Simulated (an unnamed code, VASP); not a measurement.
**One calculation of CdSiN2, two programs**

```xyz
8
Lattice="3.0820 0.0000 0.0000 0.0000 3.0820 0.0000 0.0000 0.0000 10.3103" Properties=species:S:1:pos:R:3 pbc="T T T"
Cd    1.5410    0.0000    8.8802
Cd    0.0000    1.5410    1.4302
N     1.5410    1.5410    0.0000
N     0.0000    0.0000    3.3423
N     1.5410    1.5410    5.1552
N     0.0000    0.0000    6.9680
Si    1.5410    0.0000    4.0793
Si    0.0000    1.5410    6.2310
```

Alike in both runs: task single point; functional PBE; k mesh 6 × 6 × 2; occupations fermi-dirac, width 0.02 eV; no spin polarisation.

|  | VASP | unnamed code |
| --- | --- | --- |
| version | VASP 6.6.1 | unnamed code |
| potentials or method | VASP PAW PBE potentials, release 64 (Cd_sv_GW, N, Si) | plane waves, PAW |
| plane-wave cutoff (eV) | 700 | 420 |
| valence electrons in the cell | 68 | 68 |

The unnamed code gave:

* pressure (GPa): 5.2
* rms of the force components (eV/Å): 0.101

**Question.** Which values does VASP return?

**Answer.** Pressure (GPa): 5.0; rms of the force components (eV/Å): 0.104.

The functional is the same, so the differences come from potentials, cutoffs and numerics.

How long it took:

- unnamed code: 4.2 s of wall time on 2 threads of an Arm Neoverse V2, started by `dft run input.yaml --threads 2 --pin off --max-ram 3686MiB --backend cpu --events-out ev --progress --plain --runs-dir out`.

Each run was timed once on a shared host, so it is rough. A run may also have computed things that aren't shown. The unnamed code was a development build.
